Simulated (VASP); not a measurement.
A run of VASP 6.6.1 is set up as follows.

The input INCAR:

```
SYSTEM = Sc7As
PREC     = Accurate       ! precision mode
ENCUT    = 520            ! plane-wave cutoff, eV
EDIFF    = 1E-6           ! SCF threshold, eV
ISMEAR   = 0              ! smearing method
SIGMA    = 0.1            ! smearing width, eV
LREAL    = .False.        ! projectors in reciprocal space
LASPH    = .True.         ! aspherical terms in the spheres
NELM     = 60             ! most SCF steps
ALGO     = Fast           ! electronic algorithm
ISIF     = 2              ! what is computed and relaxed
LWAVE    = .False.        ! write WAVECAR
LCHARG   = .False.        ! write CHGCAR
GGA      = PE             ! functional
NBANDS   = 51             ! bands
```

File KPOINTS:

```
Automatic mesh
0
Gamma
  6 6 6
  0 0 0
```

The input POSCAR:

```
Sc7As
1.0
    0.0000000000      4.4882048847      4.4882048847
    4.4882048847      0.0000000000      4.4882048847
    4.4882048847      4.4882048847      0.0000000000
Sc As
7 1
Direct
    0.5000000000      0.5000000000      0.5000000000
    0.5000000000      0.0000000000      0.0000000000
    0.0000000000      0.5000000000      0.0000000000
    0.0000000000      0.0000000000      0.5000000000
    0.0000000000      0.5000000000      0.5000000000
    0.5000000000      0.5000000000      0.0000000000
    0.5000000000      0.0000000000      0.5000000000
    0.0000000000      0.0000000000      0.0000000000
```

Potentials or basis: VASP PAW PBE potentials, release 64 (Sc_sv, As).

Launch:

```bash
$ cat potpaw_PBE.64/Sc_sv/POTCAR potpaw_PBE.64/As/POTCAR > POTCAR
$ mpirun -np 1 vasp_std > vasp.out
```

Q: What does it give for the band gap on the k mesh?

A: Zero (bands 41 and 42 overlap by 0.76 eV).

Q: Estimate the pressure.

A: 0.1 GPa.

The PBE single point behind this (8 atoms in its input) took 2.7 min of wall time on one MPI rank of Intel Xeon 6975P-C (Granite Rapids). The host was shared with other jobs.
